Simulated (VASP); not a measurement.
Write the native input for VASP 6.6.1 that does the following.

```yaml
Task: single point
Functional: PBEsol
Potentials_or_basis: VASP PAW PBE potentials, release 64 (Tl_d, Ta_pv)
Cutoff: 520 eV
k_mesh: 7 × 7 × 7
Occupations: fermi-dirac, width 0.05 eV
Spin: no spin polarisation
Dipole_correction: no
Further_INCAR_settings: ALGO = Normal; EDIFF = 1e-06; NBANDS = 44
```

The structure of Ta2Tl (C15 type) lies in POSCAR:

```
Ta2Tl
1.0
    0.0000000000      3.9250271880      3.9250271880
    3.9250271880      0.0000000000      3.9250271880
    3.9250271880      3.9250271880      0.0000000000
Tl Ta
2 4
Direct
    0.1250000000      0.1250000000      0.1250000000
   -0.1250000000     -0.1250000000     -0.1250000000
    0.5000000000      0.5000000000      0.5000000000
    0.5000000000      0.5000000000      0.0000000000
    0.5000000000      0.0000000000      0.5000000000
    0.0000000000      0.5000000000      0.5000000000
```

These files were run (other wordings do the same):

INCAR

```
SYSTEM = Ta2Tl
  ALGO = Normal
  EDIFF = 1E-6
  ENCUT = 520
  GGA = PS
  ISIF = 2
  ISMEAR = -1
  LASPH = .True.
  LCHARG = .True.
  LELF = .True.
  LREAL = .False.
  LVHAR = .True.
  LWAVE = .False.
  NBANDS = 44
  NELM = 80
  PREC = Accurate
  SIGMA = 0.05
```

KPOINTS

```
k-points
0
Gamma
  7 7 7
  0 0 0
```

Potentials or basis: VASP PAW PBE potentials, release 64 (Tl_d, Ta_pv).

Run with:

```sh
$ cat potpaw_PBE.64/Tl_d/POTCAR potpaw_PBE.64/Ta_pv/POTCAR > POTCAR
$ mpirun -np 1 vasp_std > vasp.out
```

It gave:

```
Pressure               : 0.1 GPa
Band gap on the k mesh : zero (bands 35 and 36 overlap by 0.62 eV)
```

Caveat: the PAW data sets were made with another functional, which shifts forces and pressure a little; spin-orbit coupling is left out, which moves the levels of the heavy elements.

Run time: 77 s on 1 thread of Intel(R) Xeon(R) 6975P-C (Granite Rapids), with other jobs on the host, peak memory 0.29 GiB.
